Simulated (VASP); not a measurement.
# Te2Mo in VASP: notebook

Runs on Te2Mo. Level: PBE+D3(BJ). Tasks: single point.

Everything below comes from runs of VASP 6.6.1. Logs are shortened: lines on timing, memory, paths and dates and some standing lists are left out, and cuts for length are marked.

### 1 The cell of the first run

The cell holds a slab with vacuum, 3 atoms: a = 3.505 Å, b = 3.505 Å, c = 32.000 Å, α = 90.00°, β = 90.00°, γ = 120.00°.

### 2 Single point, PBE+D3(BJ)

Contents of INCAR:

```
  ALGO = Normal
  DIPOL = 0.5 0.5 0.500
  EDIFF = 1E-6
  ENCUT = 400
  GGA = PE
  GGA_COMPAT = False
  IDIPOL = 3
  ISIF = 2
  ISMEAR = 0
  IVDW = 12
  LASPH = True
  LCHARG = False
  LDIPOL = True
  LREAL = False
  LWAVE = False
  NBANDS = 20
  NELM = 120
  NELMDL = -8
  PREC = Accurate
  SIGMA = 0.02
```

Contents of KPOINTS:

```
k-points
0
Gamma
  9 9 1
```

Contents of POSCAR:

```
Te2Mo
1.0
    3.5050000000      0.0000000000      0.0000000000
   -1.7525000000      3.0354190403      0.0000000000
    0.0000000000      0.0000000000     32.0000000000
Mo Te
1 2
Direct
    0.0000000000      0.0000000000      0.5000000000
    0.3333333333      0.6666666667      0.5597187500
    0.3333333333      0.6666666667      0.4402812500
```

Potentials or basis: VASP PAW PBE potentials, release 64 (Mo_sv, Te).

Started as:

```sh
$ cat potpaw_PBE.64/Mo_sv/POTCAR potpaw_PBE.64/Te/POTCAR > POTCAR
$ mpirun -np 1 vasp_std > vasp.out
```

OUTCAR:

```text
EDIFF = 1E-6
   ENCUT = 400
   GGA = PE
   ISIF = 2
   ISMEAR = 0
   IVDW = 12
   LASPH = True
   LREAL = False
   NELM = 120
   NELMDL = -8
   PREC = Accurate
 IVDW          = 12

 ion  position               nearest neighbor table
   1  0.000  0.000  0.500-   2 2.78   3 2.78   2 2.78   3 2.78   2 2.78   3 2.78
   2  0.333  0.667  0.560-   1 2.78   1 2.78   1 2.78
   3  0.333  0.667  0.440-   1 2.78   1 2.78   1 2.78

  LATTYP: Found a hexagonal cell.
 ALAT       =     3.5050000000
 C/A-ratio  =     9.1298145506

  Lattice vectors:

 A1 = (   3.5050000000,   0.0000000000,   0.0000000000)
 A2 = (  -1.7525000000,   3.0354190403,   0.0000000000)
 A3 = (   0.0000000000,   0.0000000000,  32.0000000000)

Analysis of symmetry for initial positions (statically):
=====================================================================
 Subroutine PRICEL returns:
 Original cell was already a primitive cell.

 Routine SETGRP: Setting up the symmetry group for a
 hexagonal supercell.

 Subroutine GETGRP returns: Found 12 space group operations
 (whereof 12 operations were pure point group operations)
 out of a pool of 24 trial point group operations.

The static configuration has the point symmetry D_3h.

Analysis of symmetry for dynamics (positions and initial velocities):
=====================================================================
 Subroutine PRICEL returns:
 Original cell was already a primitive cell.

 Routine SETGRP: Setting up the symmetry group for a
 hexagonal supercell.

 Subroutine GETGRP returns: Found 12 space group operations
 (whereof 12 operations were pure point group operations)
 out of a pool of 24 trial point group operations.

The dynamic configuration has the point symmetry D_3h.

 Subroutine INISYM returns: Found 12 space group operations
 (whereof 12 operations are pure point group operations),
 and found     1 'primitive' translations

----------------------------------------------------------------------------------------

                                     Primitive cell

  volume of cell :     340.4526

  direct lattice vectors                    reciprocal lattice vectors
     3.505000000  0.000000000  0.000000000     0.285306705  0.164721903  0.000000000
    -1.752500000  3.035419040  0.000000000     0.000000000  0.329443806  0.000000000
     0.000000000  0.000000000 32.000000000     0.000000000  0.000000000  0.031250000

  length of vectors
     3.505000000  3.505000000 32.000000000     0.329443806  0.329443806  0.031250000

  position of ions in fractional coordinates (direct lattice)
     0.000000000  0.000000000  0.500000000
     0.333333333  0.666666667  0.559718750
     0.333333333  0.666666667  0.440281250

  ion indices of the primitive-cell ions
   primitive index   ion index
                 1           1
                 2           2
                 3           3

----------------------------------------------------------------------------------------

 KPOINTS: k-points

Automatic generation of k-mesh.
 Grid dimensions read from file:
 generate k-points for:    9    9    1

 Generating k-lattice:

  Cartesian coordinates                     Fractional coordinates (reciprocal lattice)
     0.031700745  0.018302434  0.000000000     0.111111111  0.000000000  0.000000000
     0.000000000  0.036604867  0.000000000     0.000000000  0.111111111  0.000000000
     0.000000000  0.000000000  0.031250000     0.000000000  0.000000000  1.000000000

  Length of vectors
     0.036604867  0.036604867  0.031250000

  Shift w.r.t. Gamma in fractional coordinates (k-lattice)
     0.000000000  0.000000000  0.000000000

 Subroutine IBZKPT returns following result:
 ===========================================

 Found     12 irreducible k-points:

 Following reciprocal coordinates:
            Coordinates               Weight
  0.000000  0.000000  0.000000      1.000000
  0.111111 -0.000000  0.000000      6.000000
  0.222222 -0.000000  0.000000      6.000000
  0.333333 -0.000000  0.000000      6.000000
  0.444444 -0.000000  0.000000      6.000000
  0.111111  0.111111  0.000000      6.000000
  0.222222  0.111111  0.000000     12.000000
  0.333333  0.111111  0.000000     12.000000
  0.444444  0.111111  0.000000      6.000000
  0.222222  0.222222  0.000000      6.000000
  0.333333  0.222222  0.000000     12.000000
  0.333333  0.333333  0.000000      2.000000
   k-points           NKPTS =     12   k-points in BZ     NKDIM =     12   number of bands    NBANDS=     20
   number of dos      NEDOS =    301   number of ions     NIONS =      3
   total plane-waves  NPLWV = 120960
   dimension x,y,z NGX =    24 NGY =   24 NGZ =  210
   dimension x,y,z NGXF=    48 NGYF=   48 NGZF=  420
   ions per type =               1   2
   NGX,Y,Z   is equivalent  to a cutoff of  11.38, 11.38, 10.91 a.u.
   NGXF,Y,Z  is equivalent  to a cutoff of  22.77, 22.77, 21.82 a.u.
 SYSTEM =  unknown system
   PREC   = accura    normal or accurate (medium, high low for compatibility)
   ISTART =      0    job   : 0-new  1-cont  2-samecut
   ICHARG =      2    charge: 1-file 2-atom 10-const
   ISPIN  =      1    spin polarized calculation?
   LNONCOLLINEAR =      F non collinear calculations
   LSORBIT =      F    spin-orbit coupling
   LASPH  =      T    aspherical Exc in radial PAW
   ENCUT  =  400.0 eV  29.40 Ry    5.42 a.u.   5.72  5.72 52.18*2*pi/ulx,y,z
   NELM   =    120;   NELMIN=  2; NELMDL= -8     # of ELM steps
   EDIFF  = 0.1E-05   stopping-criterion for ELM
   LREAL  =      F    real-space projection
   EDIFFG = 0.1E-04   stopping-criterion for IOM
   NSW    =      0    number of steps for IOM
   IBRION =     -1    ionic relax: 0-MD 1-quasi-New 2-CG
   NFREE  =      0    steps in history (QN), initial steepest desc. (CG)
   ISIF   =      2    stress and relaxation
   ISYM   =      2    0-nonsym 1-usesym 2-fastsym
   POTIM  = 0.5000    time-step for ionic-motion
   TEBEG  =    0.0;   TEEND  =   0.0 temperature during run
   PSTRESS=    0.0 pullay stress
   NELECT =      26.0000    total number of electrons
   NUPDOWN=      -1.0000    fix difference up-down
   EMIN   =  10.00;   EMAX   =-10.00  energy-range for DOS
   EFERMI =   0.00;   METHOD = LEGACY
   ISMEAR =     0;   SIGMA  =   0.02  broadening in eV -4-tet -1-fermi 0-gaus
   EFERMI_NEDOS =   21; number of points for ismear=-14 and -15
   IALGO  =     38    algorithm
   IMIX   =      4    mixing-type and parameters
     AMIX     =   0.40;   BMIX     =  1.00
     AMIX_MAG =   1.60;   BMIX_MAG =  1.00
  volume/ion in A,a.u.               =     113.48       765.83
  Fermi-wavevector in a.u.,A,eV,Ry     =   0.694566  1.312540  6.563755  0.482422
  Thomas-Fermi vector in A             =   1.777095
   LORBIT       =      0    0 simple, 1 ext, 2 COOP (PROOUT), +10 PAW based schemes
   GGA     = PE    functional components
   LHFCALC =     F    Hartree Fock is set to
   AEXX    =    0.0000 exact exchange contribution
   IVDW    =    12    specifies the selected vdW correction
   LEPSILON=     F    determine dielectric tensor
   LRPA    =     F    only Hartree local field effects (RPA)
 non-spin polarized calculation
 Gauss-broadening in eV      SIGMA  =   0.02
  energy-cutoff  :      400.00
  volume of cell :      340.45
 maximum number of plane-waves:      6213
 NGX is ok and might be reduce to    24
   NGX = 11   NGY = 11   NGZ =105

 dipolmoment           0.000000      0.000000      0.000000 electrons x Angstroem

 number of electron      26.0000011 magnetization

 dipolmoment           0.000000      0.000000     -0.000000 electrons x Angstroem

 Free energy of the ion-electron system (eV)
  ---------------------------------------------------
  ext. energy  EPLUGINS =         0.00000000
  ---------------------------------------------------
  free energy    TOTEN  =       -17.92358105 eV

  energy without entropy =      -17.92358105  energy(sigma->0) =      -17.92358105

 E-fermi :  -1.6078     XC(G=0):  -2.7124

 val. band max:       -1.8754886412   @ k =   0.3333   0.3333   0.0000
 cond. band min:      -0.8119021688   @ k =   0.2222   0.1111   0.0000
 fundamental gap:      1.0635864724
 Fermi energy:        -1.6077531657

 k-point     1 :       0.0000    0.0000    0.0000
  band No.  band energies     occupation
      1     -62.6424      2.00000
      2     -36.8084      2.00000
      3     -36.6386      2.00000
      4     -36.6386      2.00000
      5     -14.4537      2.00000
      6     -13.7325      2.00000
[... 12 lines left out ...]
     19       2.3627      0.00000
     20       2.8459      0.00000

 k-point     2 :       0.1111   -0.0000    0.0000
  band No.  band energies     occupation
      1     -62.6413      2.00000
      2     -36.8054      2.00000
      3     -36.6535      2.00000
      4     -36.6421      2.00000
      5     -14.2810      2.00000
      6     -13.6018      2.00000
[... 12 lines left out ...]
     19       2.5757      0.00000
     20       3.0515      0.00000

 k-point     3 :       0.2222   -0.0000    0.0000
  band No.  band energies     occupation
      1     -62.6384      2.00000
      2     -36.7979      2.00000
      3     -36.6907      2.00000
      4     -36.6511      2.00000
      5     -13.7904      2.00000
      6     -13.2324      2.00000
[... 12 lines left out ...]
     19       3.1775      0.00000
     20       3.6459      0.00000

 k-point     4 :       0.3333   -0.0000    0.0000
  band No.  band energies     occupation
      1     -62.6352      2.00000
      2     -36.7893      2.00000
      3     -36.7327      2.00000
      4     -36.6612      2.00000
      5     -13.0895      2.00000
      6     -12.7150      2.00000
[... 153 lines left out ...]
 k-point    11 :       0.3333    0.2222    0.0000
  band No.  band energies     occupation
      1     -62.6322      2.00000
      2     -36.7811      2.00000
      3     -36.7450      2.00000
      4     -36.6977      2.00000
      5     -12.2273      2.00000
      6     -12.0895      2.00000
[... 12 lines left out ...]
     19       4.2676      0.00000
     20       4.8507      0.00000

 k-point    12 :       0.3333    0.3333    0.0000
  band No.  band energies     occupation
      1     -62.6316      2.00000
      2     -36.7797      2.00000
      3     -36.7318      2.00000
      4     -36.7199      2.00000
      5     -12.0444      2.00000
      6     -11.9545      2.00000
[... 12 lines left out ...]
     19       3.1644      0.00000
     20       5.1299      0.00000

------------------------ aborting loop because EDIFF is reached ----------------------------------------

 vacuum level on the upper side and lower side of the slab       (xc-potential included)        -0.007        -0.007

 Edisp (eV)   -1.17496

 E8    (eV) :    -0.5709

  FORCE on cell =-STRESS in cart. coord.  units (eV):
  Direction    XX          YY          ZZ          XY          YZ          ZX
  --------------------------------------------------------------------------------------
  -------------------------------------------------------------------------------------
  Total      -1.62209    -1.62209    -4.41510     0.00000    -0.00000     0.00000
  in kB      -7.63358    -7.63358   -20.77755     0.00000    -0.00000     0.00000
  external pressure =      -12.01 kB  Pullay stress =        0.00 kB

 VOLUME and BASIS-vectors are now :
 -----------------------------------------------------------------------------
  energy-cutoff  :      400.00
  volume of cell :      340.45
      direct lattice vectors                 reciprocal lattice vectors
     3.505000000  0.000000000  0.000000000     0.285306705  0.164721903  0.000000000
    -1.752500000  3.035419040  0.000000000     0.000000000  0.329443806  0.000000000
     0.000000000  0.000000000 32.000000000     0.000000000  0.000000000  0.031250000

 POSITION                                       TOTAL-FORCE (eV/Angst)
 -----------------------------------------------------------------------------------
      0.00000      0.00000     16.00000         0.000000      0.000000      0.000000
     -0.00000      2.02361     17.91100        -0.000000     -0.000000     -1.126299
     -0.00000      2.02361     14.08900         0.000000      0.000000      1.126299
 -----------------------------------------------------------------------------------
    total drift:                                0.000000     -0.000000     -0.000000

  FREE ENERGIE OF THE ION-ELECTRON SYSTEM (eV)
  ---------------------------------------------------
  free  energy   TOTEN  =       -19.0985414899 eV

  energy  without entropy=      -19.0985414899  energy(sigma->0) =      -19.09854149

 vacuum level on the upper side and lower side of the slab         2.803         2.803
```

Run time: 3.9 min. Hardware: 1 thread of Intel Xeon 8259CL, shared host; peak memory 0.35 GiB.

Results:

* Free energy: -19.0985 eV
* Largest force: 1.126 eV/Å
* Band gap on the k mesh: 1.06 eV (least direct gap 1.26 eV)
* Dispersion energy per atom: -0.392 eV

Forces on the atoms (eV/Å):
```
Mo   0.000  0.000  0.000
Te   0.000  0.000 -1.126
Te   0.000  0.000  1.126
```

Caveat: spin-orbit coupling is left out, which moves the levels of the heavy elements.

### 3 Single point, PBE+D3(BJ)

Contents of INCAR:

```
PREC     = Accurate       # precision mode
ENCUT    = 400            # plane-wave cutoff, eV
EDIFF    = 1E-6           # SCF threshold, eV
ISMEAR   = 0              # smearing method
SIGMA    = 0.02           # smearing width, eV
LREAL    = False          # projectors in reciprocal space
LASPH    = True           # aspherical terms in the spheres
NELM     = 120            # most SCF steps
ALGO     = Normal         # electronic algorithm
ISIF     = 2              # what is computed and relaxed
LWAVE    = False          # write WAVECAR
LCHARG   = False          # write CHGCAR
LDIPOL   = True         
IDIPOL   = 3            
DIPOL    = 0.5 0.5 0.500
GGA      = PE             # functional
IVDW     = 12             # dispersion correction
NBANDS   = 20             # bands
GGA_COMPAT= False        
NELMDL   = -8
```

Contents of KPOINTS:

```
Automatic mesh
0
Gamma
  9 9 1
```

Contents of POSCAR:

```
Te2Mo
1.0
    3.5050000000      0.0000000000      0.0000000000
   -1.7525000000      3.0354190403      0.0000000000
    0.0000000000      0.0000000000     32.0000000000
Mo Te
1 2
Direct
    0.0000000000      0.0000000000      0.5000000000
    0.3333333333      0.6666666667      0.5567656250
    0.3333333333      0.6666666667      0.4432343750
```

Potentials or basis: VASP PAW PBE potentials, release 64 (Mo_sv, Te).

Started as:

```sh
$ cat potpaw_PBE.64/Mo_sv/POTCAR potpaw_PBE.64/Te/POTCAR > POTCAR
$ mpirun -np 1 vasp_std > vasp.out
```

Wall time 3.7 min (1 thread of Intel Xeon 8259CL, shared host); peak memory 0.35 GiB.

The run converged. Its results:

| Property | Result |
| --- | --- |
| Free energy | -19.2086 eV |
| Largest force | 0.015 eV/Å |
| Band gap on the k mesh | 1.19 eV |
| Dispersion energy per atom | -0.400 eV |

Forces in eV/Å, atoms in the order of the input:
```
Mo   0.000  0.000  0.000
Te   0.000  0.000  0.015
Te   0.000  0.000 -0.015
```

Levels at points of the mesh, in eV from the valence-band top:
```
           k point  band 11  band 12  band 13  band 14  band 15  band 16
(0.00, 0.00, 0.00)    -0.82    -0.82    -0.57     3.20     3.20     3.48
```

Caveat: spin-orbit coupling is left out, which moves the levels of the heavy elements.

### 4 Single point, PBE+D3(BJ)

This run uses another cell than the first one.

Contents of INCAR:

```
ALGO = Normal ; DIPOL = 0.5 0.5 0.500
EDIFF = 1E-6 ; ENCUT = 400
GGA = PE ; GGA_COMPAT = False
IDIPOL = 3 ; ISIF = 2
ISMEAR = 0 ; IVDW = 12
LASPH = True ; LCHARG = True
LDIPOL = True ; LELF = True
LREAL = False ; LVACPOTAV = True
LVHAR = True ; LWAVE = False
NBANDS = 20 ; NELM = 120
NELMDL = -8 ; PREC = Accurate
SIGMA = 0.02
```

Contents of KPOINTS:

```
k-points
0
Gamma
  9 9 1
```

Contents of POSCAR:

```
Te2Mo
1.0
    3.5750000000      0.0000000000      0.0000000000
   -1.7875000000      3.0960408185      0.0000000000
    0.0000000000      0.0000000000     32.0000000000
Mo Te
1 2
Direct
    0.0000000000      0.0000000000      0.5000000000
    0.3333333333      0.6666666667      0.5523437500
    0.3333333333      0.6666666667      0.4476562500
```

Potentials or basis: VASP PAW PBE potentials, release 64 (Mo_sv, Te).

Started as:

```sh
$ cat potpaw_PBE.64/Mo_sv/POTCAR potpaw_PBE.64/Te/POTCAR > POTCAR
$ mpirun -np 1 vasp_std > vasp.out
```

OUTCAR:

```text
EDIFF = 1E-6
   ENCUT = 400
   GGA = PE
   ISIF = 2
   ISMEAR = 0
   IVDW = 12
   LASPH = True
   LREAL = False
   NELM = 120
   NELMDL = -8
   PREC = Accurate
 IVDW          = 12

 ion  position               nearest neighbor table
   1  0.000  0.000  0.500-   2 2.66   3 2.66   2 2.66   3 2.66   2 2.66   3 2.66
   2  0.333  0.667  0.552-   1 2.66   1 2.66   1 2.66   3 3.35
   3  0.333  0.667  0.448-   1 2.66   1 2.66   1 2.66   2 3.35

  LATTYP: Found a hexagonal cell.
 ALAT       =     3.5750000000
 C/A-ratio  =     8.9510489510

[... 465 lines left out ...]
  FORCE on cell =-STRESS in cart. coord.  units (eV):
  Direction    XX          YY          ZZ          XY          YZ          ZX
  --------------------------------------------------------------------------------------
  -------------------------------------------------------------------------------------
  Total       0.90804     0.90804     6.15875     0.00000    -0.00000     0.00000
  in kB       4.10756     4.10756    27.85930     0.00000    -0.00000     0.00000
  external pressure =       12.02 kB  Pullay stress =        0.00 kB

 VOLUME and BASIS-vectors are now :
 -----------------------------------------------------------------------------
  energy-cutoff  :      400.00
  volume of cell :      354.19
      direct lattice vectors                 reciprocal lattice vectors
     3.575000000  0.000000000  0.000000000     0.279720280  0.161496579  0.000000000
    -1.787500000  3.096040819  0.000000000     0.000000000  0.322993158  0.000000000
     0.000000000  0.000000000 32.000000000     0.000000000  0.000000000  0.031250000

 POSITION                                       TOTAL-FORCE (eV/Angst)
 -----------------------------------------------------------------------------------
      0.00000      0.00000     16.00000         0.000000      0.000000      0.000000
     -0.00000      2.06403     17.67500        -0.000000      0.000000      1.873163
     -0.00000      2.06403     14.32500         0.000000     -0.000000     -1.873163
 -----------------------------------------------------------------------------------
    total drift:                                0.000000     -0.000000     -0.000000

  FREE ENERGIE OF THE ION-ELECTRON SYSTEM (eV)
  ---------------------------------------------------
  free  energy   TOTEN  =       -18.9726497605 eV

  energy  without entropy=      -18.9726497605  energy(sigma->0) =      -18.97264976

 vacuum level on the upper side and lower side of the slab         2.755         2.755
```

stdout:

```text
POSCAR found type information on POSCAR MoTe
 POSCAR found :  2 types and       3 ions
 scaLAPACK will be used
 LDA part: xc-table for (Slater+PW92), standard interpolation
 POSCAR, INCAR and KPOINTS ok, starting setup
 FFT: planning ... GRIDC
 FFT: planning ... GRID_SOFT
 FFT: planning ... GRID
 WAVECAR not read
 entering main loop
```

It took 3.8 min on 1 thread of Intel Xeon 8259CL, shared host; peak memory 0.35 GiB.

What came out:

```yaml
Free_energy: -18.9726 eV
Largest_force: 1.873 eV/Å
Band_gap_on_the_k_mesh: 0.84 eV (least direct gap 0.88 eV)
Dispersion_energy_per_atom: -0.397 eV
Ionisation_potential_of_the_upper_face: 5.19 eV
```

Forces on the atoms (eV/Å):
```
Mo   0.000  0.000  0.000
Te   0.000  0.000  1.873
Te   0.000  0.000 -1.873
```

Caveat: spin-orbit coupling is left out, which moves the levels of the heavy elements.

(Part 1 of 2 ends here.)
